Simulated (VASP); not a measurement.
# Al4B3Sb (Cm) in VASP: single point with PBE

Aim: the single point of Al4B3Sb with PBE.

Program: VASP 6.6.1. These are calculated values, not measurements. Logs are shortened: lines on timing, memory, paths and dates and some standing lists are left out, and cuts for length are marked.

## 1. The cell of the first run

The structure is monoclinic, space group Cm (No. 8). The conventional cell has a = 6.174 Å, b = 3.529 Å, c = 10.333 Å, α = 90.00°, β = 101.29°, γ = 90.00°. Within 3.1 Å of Al (site symmetry m) lie 3 B at 2.34 to 2.35 Å and 3 Al at 2.77 to 2.82 Å and 3 Sb at 2.93 to 2.94 Å. Al (site symmetry m) has 6 B at 2.16 to 2.36 Å and 6 Al at 2.76 to 2.97 Å within 3.0 Å. Al (site symmetry m) has 3 B at 2.34 to 2.36 Å and 3 Al at 2.76 to 2.80 Å and 3 Sb at 2.93 to 2.94 Å within 3.1 Å. Within 3.0 Å of Al (site symmetry m) lie 6 B at 2.16 to 2.41 Å and 6 Al at 2.77 to 2.97 Å. Within 2.5 Å of B (site symmetry m) lie 2 B at 1.82 Å and 6 Al at 2.23 to 2.41 Å. Within 2.4 Å of B (site symmetry m) lie 1 B at 1.82 Å and 6 Al at 2.16 to 2.36 Å. Within 2.4 Å of B (site symmetry m) lie 1 B at 1.82 Å and 6 Al at 2.16 to 2.35 Å. Sb (site symmetry m) has 8 Al at 2.93 to 4.00 Å and 6 Sb at 3.53 to 3.56 Å and 6 B at 3.83 to 3.86 Å within 4.0 Å.

## 2. Single point, PBE

INCAR

```
ALGO     = Normal         # electronic algorithm
EDIFF    = 1E-6           # SCF threshold, eV
ENCUT    = 500            # plane-wave cutoff, eV
GGA      = PE             # functional
GGA_COMPAT= False        
ISIF     = 2              # what is computed and relaxed
ISMEAR   = 0              # smearing method
LASPH    = True           # aspherical terms in the spheres
LCHARG   = False          # write CHGCAR
LREAL    = False          # projectors in reciprocal space
LWAVE    = False          # write WAVECAR
NBANDS   = 23             # bands
NELM     = 120            # most SCF steps
PREC     = Accurate       # precision mode
SIGMA    = 0.1            # smearing width, eV
```

KPOINTS

```
k-points
0
Gamma
  6 6 2
```

POSCAR

```
Al4B3Sb
1.0
    3.0867560169     -1.7645259506      0.0000000000
    3.0867560169      1.7645259506      0.0000000000
   -2.0224734192      0.0000000000     10.1331861323
Al B Sb
4 3 1
Direct
    0.1683108508      0.1683108508      0.2079722533
    0.3029172815      0.3029172815      0.6057492623
    0.6909677034      0.6909677034      0.7920913529
    0.5678993043      0.5678993043      0.3943064871
    0.9520392649      0.9520392649      0.4999518768
    0.9887043836      0.9887043836      0.6790058621
    0.8721034319      0.8721034319      0.3208463529
    0.4302632235      0.4302632235      0.0000765528
```

Potentials or basis: VASP PAW PBE potentials, release 64 (Al, B, Sb).

Launch:

```console
> cat potpaw_PBE.64/Al/POTCAR potpaw_PBE.64/B/POTCAR potpaw_PBE.64/Sb/POTCAR > POTCAR
> mpirun -np 1 vasp_std > vasp.out
```

OUTCAR:

```text
EDIFF = 1E-6
   ENCUT = 500
   GGA = PE
   ISIF = 2
   ISMEAR = 0
   LASPH = True
   LREAL = False
   NELM = 120
   PREC = Accurate

 ion  position               nearest neighbor table
   1  0.168  0.168  0.208-   7 2.34   7 2.34   7 2.35   4 2.77   4 2.77   4 2.82   8 2.93   8 2.94
                             8 2.94
   2  0.303  0.303  0.606-   6 2.16   6 2.16   6 2.22   5 2.23   5 2.36   5 2.36   3 2.76   3 2.80
                             3 2.80   4 2.96   4 2.96   4 2.97
   3  0.691  0.691  0.792-   6 2.34   6 2.34   6 2.36   2 2.76   2 2.80   2 2.80   8 2.93   8 2.94
                             8 2.94
   4  0.568  0.568  0.394-   7 2.16   7 2.19   7 2.19   5 2.26   5 2.26   5 2.41   1 2.77   1 2.77
                             1 2.82   2 2.96   2 2.96   2 2.97
   5  0.952  0.952  0.500-   6 1.82   7 1.82   2 2.23   4 2.26   4 2.26   2 2.36   2 2.36   4 2.41

   6  0.989  0.989  0.679-   5 1.82   2 2.16   2 2.16   2 2.22   3 2.34   3 2.34   3 2.36
   7  0.872  0.872  0.321-   5 1.82   4 2.16   4 2.19   4 2.19   1 2.34   1 2.34   1 2.35
   8  0.430  0.430  0.000-   3 2.93   1 2.93   1 2.94   1 2.94   3 2.94   3 2.94

  LATTYP: Found a base centered monoclinic cell.
 ALAT       =     6.1735120338
 B/A-ratio  =     0.5716441277
 C/A-ratio  =     1.6737712545
 COS(beta)  =    -0.1957286580

  Lattice vectors:

 A1 = (   3.0867560169,  -1.7645259506,   0.0000000000)
 A2 = (   3.0867560169,   1.7645259506,   0.0000000000)
 A3 = (  -2.0224734192,   0.0000000000,  10.1331861323)

Analysis of symmetry for initial positions (statically):
=====================================================================
 Subroutine PRICEL returns:
 Original cell was already a primitive cell.

 Routine SETGRP: Setting up the symmetry group for a
 base centered monoclinic supercell.

 Subroutine GETGRP returns: Found  2 space group operations
 (whereof  2 operations were pure point group operations)
 out of a pool of  4 trial point group operations.

The static configuration has the point symmetry C_1h.

Analysis of symmetry for dynamics (positions and initial velocities):
=====================================================================
 Subroutine PRICEL returns:
 Original cell was already a primitive cell.

 Routine SETGRP: Setting up the symmetry group for a
 base centered monoclinic supercell.

 Subroutine GETGRP returns: Found  2 space group operations
 (whereof  2 operations were pure point group operations)
 out of a pool of  4 trial point group operations.

The dynamic configuration has the point symmetry C_1h.

 Subroutine INISYM returns: Found  2 space group operations
 (whereof  2 operations are pure point group operations),
 and found     1 'primitive' translations

----------------------------------------------------------------------------------------

                                     Primitive cell

  volume of cell :     110.3841

  direct lattice vectors                    reciprocal lattice vectors
     3.086756017 -1.764525951  0.000000000     0.161982352 -0.283362225  0.032329911
     3.086756017  1.764525951  0.000000000     0.161982352  0.283362225  0.032329911
    -2.022473419  0.000000000 10.133186132     0.000000000  0.000000000  0.098685644

  length of vectors
     3.555504822  3.555504822 10.333046982     0.327990330  0.327990330  0.098685644

  position of ions in fractional coordinates (direct lattice)
     0.168310851  0.168310851  0.207972253
     0.302917282  0.302917282  0.605749262
     0.690967703  0.690967703  0.792091353
     0.567899304  0.567899304  0.394306487
     0.952039265  0.952039265  0.499951877
     0.988704384  0.988704384  0.679005862
     0.872103432  0.872103432  0.320846353
     0.430263223  0.430263223  0.000076553

  ion indices of the primitive-cell ions
   primitive index   ion index
                 1           1
                 2           2
                 3           3
                 4           4
                 5           5
                 6           6
                 7           7
                 8           8

----------------------------------------------------------------------------------------

 KPOINTS: k-points

Automatic generation of k-mesh.
 Grid dimensions read from file:
 generate k-points for:    6    6    2

 Generating k-lattice:

  Cartesian coordinates                     Fractional coordinates (reciprocal lattice)
     0.026997059 -0.047227038  0.005388318     0.166666667  0.000000000 -0.000000000
     0.026997059  0.047227038  0.005388318     0.000000000  0.166666667 -0.000000000
     0.000000000  0.000000000  0.049342822     0.000000000  0.000000000  0.500000000

  Length of vectors
     0.054665055  0.054665055  0.049342822

  Shift w.r.t. Gamma in fractional coordinates (k-lattice)
     0.000000000  0.000000000  0.000000000

 Subroutine IBZKPT returns following result:
 ===========================================

 Found     26 irreducible k-points:

 Following reciprocal coordinates:
            Coordinates               Weight
  0.000000  0.000000  0.000000      1.000000
  0.166667  0.000000  0.000000      4.000000
  0.333333  0.000000 -0.000000      4.000000
  0.500000  0.000000 -0.000000      2.000000
  0.166667  0.166667  0.000000      2.000000
  0.333333  0.166667 -0.000000      4.000000
[... 16 lines left out ...]
  0.333333  0.333333  0.500000      2.000000
  0.500000  0.333333  0.500000      4.000000
 [... further k-points ...]
   k-points           NKPTS =     26   k-points in BZ     NKDIM =     26   number of bands    NBANDS=     23
   number of dos      NEDOS =    301   number of ions     NIONS =      8
   total plane-waves  NPLWV =  62720
   dimension x,y,z NGX =    28 NGY =   28 NGZ =   80
   dimension x,y,z NGXF=    56 NGYF=   56 NGZF=  160
   ions per type =               4   3   1
   NGX,Y,Z   is equivalent  to a cutoff of  13.09, 13.09, 12.87 a.u.
   NGXF,Y,Z  is equivalent  to a cutoff of  26.18, 26.18, 25.74 a.u.
 SYSTEM =  unknown system
   PREC   = accura    normal or accurate (medium, high low for compatibility)
   ISTART =      0    job   : 0-new  1-cont  2-samecut
   ICHARG =      2    charge: 1-file 2-atom 10-const
   ISPIN  =      1    spin polarized calculation?
   LNONCOLLINEAR =      F non collinear calculations
   LSORBIT =      F    spin-orbit coupling
   LASPH  =      T    aspherical Exc in radial PAW
   ENCUT  =  500.0 eV  36.75 Ry    6.06 a.u.   6.48  6.48 18.84*2*pi/ulx,y,z
   NELM   =    120;   NELMIN=  2; NELMDL= -5     # of ELM steps
   EDIFF  = 0.1E-05   stopping-criterion for ELM
   LREAL  =      F    real-space projection
   EDIFFG = 0.1E-04   stopping-criterion for IOM
   NSW    =      0    number of steps for IOM
   IBRION =     -1    ionic relax: 0-MD 1-quasi-New 2-CG
   NFREE  =      0    steps in history (QN), initial steepest desc. (CG)
   ISIF   =      2    stress and relaxation
   ISYM   =      2    0-nonsym 1-usesym 2-fastsym
   POTIM  = 0.5000    time-step for ionic-motion
   TEBEG  =    0.0;   TEEND  =   0.0 temperature during run
   PSTRESS=    0.0 pullay stress
   NELECT =      26.0000    total number of electrons
   NUPDOWN=      -1.0000    fix difference up-down
   EMIN   =  10.00;   EMAX   =-10.00  energy-range for DOS
   EFERMI =   0.00;   METHOD = LEGACY
   ISMEAR =     0;   SIGMA  =   0.10  broadening in eV -4-tet -1-fermi 0-gaus
   EFERMI_NEDOS =   21; number of points for ismear=-14 and -15
   IALGO  =     38    algorithm
   IMIX   =      4    mixing-type and parameters
     AMIX     =   0.40;   BMIX     =  1.00
     AMIX_MAG =   1.60;   BMIX_MAG =  1.00
  volume/ion in A,a.u.               =      13.80        93.11
  Fermi-wavevector in a.u.,A,eV,Ry     =   1.011029  1.910569 13.907612  1.022181
  Thomas-Fermi vector in A             =   2.144054
   LORBIT       =      0    0 simple, 1 ext, 2 COOP (PROOUT), +10 PAW based schemes
   GGA     = PE    functional components
   LHFCALC =     F    Hartree Fock is set to
   AEXX    =    0.0000 exact exchange contribution
   IVDW    =     0    specifies the selected vdW correction
   LEPSILON=     F    determine dielectric tensor
   LRPA    =     F    only Hartree local field effects (RPA)
 non-spin polarized calculation
 Gauss-broadening in eV      SIGMA  =   0.10
  energy-cutoff  :      500.00
  volume of cell :      110.38
 maximum number of plane-waves:      2850
 NGX is ok and might be reduce to    28

 number of electron      26.0000000 magnetization

 Free energy of the ion-electron system (eV)
  ---------------------------------------------------
  ext. energy  EPLUGINS =         0.00000000
  ---------------------------------------------------
  free energy    TOTEN  =       -38.21744963 eV

  energy without entropy =      -38.21204802  energy(sigma->0) =      -38.21474883

 E-fermi :   8.3389     XC(G=0): -10.6151

 val. band max:        8.2900879366   @ k =   0.5000   0.5000  -0.0000
 cond. band min:       8.3446438825   @ k =   0.0000   0.0000   0.0000
 fundamental gap:      0.0545559459
 Fermi energy:         8.3389028834

 k-point     1 :       0.0000    0.0000    0.0000
  band No.  band energies     occupation
      1      -5.1415      2.00000
      2      -3.5469      2.00000
      3      -3.3068      2.00000
      4       0.5587      2.00000
      5       1.2211      2.00000
      6       5.7884      2.00000
[... 15 lines left out ...]
     22      13.5777      0.00000
     23      13.9944      0.00000

 k-point     2 :       0.1667    0.0000    0.0000
  band No.  band energies     occupation
      1      -4.7635      2.00000
      2      -3.1823      2.00000
      3      -2.8797      2.00000
      4       0.8313      2.00000
      5       1.6528      2.00000
      6       4.0316      2.00000
[... 15 lines left out ...]
     22      13.7118      0.00000
     23      13.7447      0.00000
[... 544 lines left out ...]
     22      14.0511      0.00000
     23      14.5726      0.00000

 k-point    24 :       0.5000    0.3333    0.5000
  band No.  band energies     occupation
      1      -2.7926      2.00000
      2      -1.3137      2.00000
      3      -0.6882      2.00000
      4       0.3111      2.00000
      5       1.6985      2.00000
      6       2.0835      2.00000
[... 15 lines left out ...]
     22      14.3521      0.00000
     23      14.5296      0.00000

 [... further k-points ...]
[... 5 lines left out ...]
  --------------------------------------------------------------------------------------
  -------------------------------------------------------------------------------------
  Total        0.1065629     -0.1861128     -0.0773724      0.0000000      0.0000000     -0.0990984
  in kB        1.5467145     -2.7013469     -1.1230272      0.0000000      0.0000000     -1.4383712
  external PRESSURE =      -0.7592199 kB  Pullay stress =       0.0000000 kB

 VOLUME and BASIS-vectors are now :
 -----------------------------------------------------------------------------
  energy-cutoff  :      500.00
  volume of cell :      110.38
      direct lattice vectors                 reciprocal lattice vectors
     3.086756017 -1.764525951  0.000000000     0.161982352 -0.283362225  0.032329911
     3.086756017  1.764525951  0.000000000     0.161982352  0.283362225  0.032329911
    -2.022473419  0.000000000 10.133186132     0.000000000  0.000000000  0.098685644

 POSITION                                       TOTAL-FORCE (eV/Angst)
 -----------------------------------------------------------------------------------
      0.61845      0.00000      2.10742        -0.010950      0.000000      0.030835
      0.64495      0.00000      6.13817        -0.020866      0.000000     -0.012479
      2.66371      0.00000      8.02641        -0.000496      0.000000     -0.035659
      2.70846      0.00000      3.99558         0.018312      0.000000     -0.001249
      4.86629      0.00000      5.06611         0.061965      0.000000      0.004272
      4.73051      0.00000      6.88049        -0.014367      0.000000      0.002182
      4.73504      0.00000      3.25120        -0.029586      0.000000      0.017733
      2.65608      0.00000      0.00078        -0.004013      0.000000     -0.005634
 -----------------------------------------------------------------------------------
    total drift:                                0.000013     -0.000000     -0.000014

  FREE ENERGIE OF THE ION-ELECTRON SYSTEM (eV)
  ---------------------------------------------------
  free  energy   TOTEN  =       -38.2174496305 eV

  energy  without entropy=      -38.2120480207  energy(sigma->0) =      -38.21474883
```

It took 47 s on 1 thread of Intel Xeon 8481C, shared host; peak memory 0.26 GiB.

What came out:

```yaml
Free_energy: -38.2174 eV
Pressure: -0.1 GPa
Largest_force: 0.062 eV/Å
Band_gap_on_the_k_mesh: zero (bands 13 and 14 overlap by 3.32 eV)
```

Forces on the atoms (eV/Å):
```
Al  -0.011  0.000  0.031
Al  -0.021  0.000 -0.012
Al   0.000  0.000 -0.036
Al   0.018  0.000 -0.001
B    0.062  0.000  0.004
B   -0.014  0.000  0.002
B   -0.030  0.000  0.018
Sb  -0.004  0.000 -0.006
```

Caveat: spin-orbit coupling is left out, which moves the levels of the heavy elements.

The gap in the log of VASP goes by the Fermi energy; the results here count the filled bands.